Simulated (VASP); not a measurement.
Set up this calculation in VASP 6.6.1, as the native input.

| Item | Value |
| --- | --- |
| Task | single point |
| Functional | PBE |
| Potentials or basis | VASP PAW PBE potentials, release 64 (Be, Cd, S) |
| Cutoff | 600 eV |
| k mesh | 4 × 4 × 2 |
| Occupations | gaussian, width 0.2 eV |
| Spin | no spin polarisation |
| Dipole correction | no |
| Further INCAR settings | ALGO = Normal; EDIFF = 1e-06; NBANDS = 28 |

The structure of BeCdS4 lies in POSCAR:

```
BeCdS4
1.0
    4.2748622636      0.0000000000      0.0000000000
   -2.1374311318      3.7021393179      0.0000000000
    0.0000000000      0.0000000000     11.0143583849
Be Cd S
1 1 4
Direct
    0.0000000000      0.0000000000      0.0000000000
    0.0000000000      0.0000000000      0.5000000000
    0.0000000000      0.0000000000      0.1760788403
    0.0000000000      0.0000000000      0.8239211597
    0.3333333333      0.6666666667      0.1337458046
    0.6666666667      0.3333333333      0.8662541954
```

The cell was generated, and may not be a known phase.

One way to write it, as run:

INCAR

```
SYSTEM = BeCdS4
PREC = Accurate
ENCUT = 600
EDIFF = 1E-6
ISMEAR = 0
SIGMA = 0.2
LREAL = .FALSE.
LASPH = .TRUE.
NELM = 120
ALGO = Normal
ISIF = 2
LWAVE = .FALSE.
LCHARG = .FALSE.
GGA = PE
NBANDS = 28
GGA_COMPAT = .FALSE.
```

KPOINTS

```
regular mesh
0
G
  4 4 2
  0 0 0
```

Potentials or basis: VASP PAW PBE potentials, release 64 (Be, Cd, S).

Launch:

```sh
$ cat potpaw_PBE.64/Be/POTCAR potpaw_PBE.64/Cd/POTCAR potpaw_PBE.64/S/POTCAR > POTCAR
$ mpirun -np 1 vasp_std > vasp.out
```

It gave:

The pressure is 0.1 GPa and the largest force is 0.015 eV/Å. The band gap on the k mesh is zero (bands 19 and 20 overlap by 1.51 eV).

Caveat: the k points lie up to 0.42 Å⁻¹ apart, too coarse for converged energies and pressures of a metal.

Run time: 39 s on 1 thread of Intel Xeon 8481C (shared host), peak memory 0.34 GiB.
